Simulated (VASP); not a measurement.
Input of a VASP 6.6.1 run:

File INCAR:

```
PREC = Accurate
ENCUT = 600
EDIFF = 1E-6
ISMEAR = 0
SIGMA = 0.02
LREAL = False
LASPH = True
NELM = 120
ALGO = Normal
ISIF = 2
LWAVE = False
LCHARG = True
GGA = CA
LELF = True
LVHAR = True
NBANDS = 15
GGA_COMPAT = False
```

KPOINTS

```
regular mesh
0
Gamma
  9 9 9
```

POSCAR

```
CaO
1.0
   -0.0196140081      2.3399511643      2.3399511643
    2.3399511643     -0.0196140081      2.3399511643
    2.3399511643      2.3399511643     -0.0196140081
Ca O
1 1
Direct
    0.0000000000      0.0000000000      0.0000000000
    0.5000000000      0.5000000000      0.5000000000
```

Potentials or basis: VASP PAW LDA potentials, release 64 (Ca_sv, O).

Command:

```sh
$ cat potpaw_LDA.64/Ca_sv/POTCAR potpaw_LDA.64/O/POTCAR > POTCAR
$ mpirun -np 1 vasp_std > vasp.out
```

(1) Predict the band gap on the k mesh.

(2) Estimate the pressure.

## Answers

(1) 3.45 eV (least direct gap 3.82 eV).

(2) 1.6 GPa.

Caveat: the cell differs from its parent crystal (strained cell).

The LDA single point behind this (2 atoms in its input) took 28 s of wall time on one MPI rank of Intel Xeon 8259CL. The host was shared with other jobs.
